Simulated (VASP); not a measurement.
Here is a VASP 6.6.1 calculation.

INCAR

```
SYSTEM = Sc3SiSn
PREC = Accurate
ENCUT = 500
EDIFF = 1E-6
ISMEAR = -1
SIGMA = 0.1
LREAL = .False.
LASPH = .True.
NELM = 120
ALGO = Normal
ISIF = 2
LWAVE = .False.
LCHARG = .False.
GGA = PE
NBANDS = 34
GGA_COMPAT = .False.
```

The input KPOINTS:

```
Automatic mesh
0
Gamma
  4 4 4
  0 0 0
```

The input POSCAR:

```
Sc3SiSn
1.0
    4.7037980000      0.0000000000      0.0000000000
    0.0000000000      4.7037980000      0.0000000000
    0.0000000000      0.0000000000      4.7037980000
Sc Sn Si
3 1 1
Direct
    0.0000000000      0.5000000000      0.5000000000
    0.5000000000      0.0000000000      0.5000000000
    0.5000000000      0.5000000000      0.0000000000
    0.0000000000      0.0000000000      0.0000000000
    0.5000000000      0.5000000000      0.5000000000
```

Potentials or basis: VASP PAW PBE potentials, release 64 (Sc_sv, Sn_d, Si).

Launch:

```bash
$ cat potpaw_PBE.64/Sc_sv/POTCAR potpaw_PBE.64/Sn_d/POTCAR potpaw_PBE.64/Si/POTCAR > POTCAR
$ mpirun -np 1 vasp_std > vasp.out
```

**Question.** Predict the band gap on the k mesh.

**Answer.** Zero (an odd number of electrons rules out a gap without spin polarisation).

**Question.** What does it give for the pressure?

**Answer.** 14.4 GPa.

Caveat: the cell stands under pressure; spin-orbit coupling is left out, which moves the levels of the heavy elements.

Timing: the PBE single point behind this (5 atoms in its input) took 36 s (wall time) on one MPI rank of Intel Xeon 8481C. The host was shared, so the time is rough.
